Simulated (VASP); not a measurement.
Write the native input for VASP 6.6.1 that does the following.

- Task: single point
- Functional: PBE
- Potentials or basis: VASP PAW PBE potentials, release 64 (Ti_sv, O)
- Cutoff: 520 eV
- k mesh: 8 × 8 × 8
- Occupations: gaussian, width 0.05 eV
- Spin: no spin polarisation
- Hubbard terms: Ti d U = 4.0 eV
- Dipole correction: no
- Further INCAR settings: ALGO = Normal; EDIFF = 1e-07; NBANDS = 33

The structure of TiO2 lies in POSCAR:

```
TiO2
1.0
   -2.0560227262      2.0560227262      4.2140241797
    2.0560227262     -2.0560227262      4.2140241797
    2.0560227262      2.0560227262     -4.2140241797
Ti O
2 4
Direct
    0.0000000000      0.0000000000      0.0000000000
    0.7500000000      0.2500000000      0.5000000000
    0.2052277854      0.2052277854      0.0000000000
    0.9552277854      0.4552277854      0.5000000000
    0.5447722146      0.0447722146      0.5000000000
    0.7947722146      0.7947722146      0.0000000000
```

This cell differs from its parent crystal: c/a of the conventional cell at fixed volume 2.0496.

The input as run:

INCAR

```
SYSTEM = TiO2
  PREC = Accurate
  ENCUT = 520
  EDIFF = 1E-7
  ISMEAR = 0
  SIGMA = 0.05
  LREAL = .False.
  LASPH = .True.
  NELM = 150
  ALGO = Normal
  ISIF = 2
  LWAVE = .False.
  LCHARG = .False.
  LMAXMIX = 4
  LDAU = .True.
  LDAUTYPE = 2
  LDAUL = 2 -1
  LDAUU = 4 0
  LDAUJ = 0 0
  LDAUPRINT = 1
  GGA = PE
  NBANDS = 33
```

KPOINTS

```
regular mesh
0
Gamma
  8 8 8
  0 0 0
```

Potentials or basis: VASP PAW PBE potentials, release 64 (Ti_sv, O).

Run with:

```bash
$ cat potpaw_PBE.64/Ti_sv/POTCAR potpaw_PBE.64/O/POTCAR > POTCAR
$ mpirun -np 1 vasp_std > vasp.out
```

It gave:

* Pressure: 25.6 GPa
* Largest force: 5.592 eV/Å
* Band gap on the k mesh: 2.64 eV (least direct gap 2.66 eV)

Caveat: the stress differs along the axes, from -6 to 88 GPa; forces of over 1 eV/Å act on the atoms, so gaps and moduli don't describe the material at rest.

It took 6.9 min on 1 thread of AMD EPYC 7R13 (shared host), peak memory 0.3 GiB.
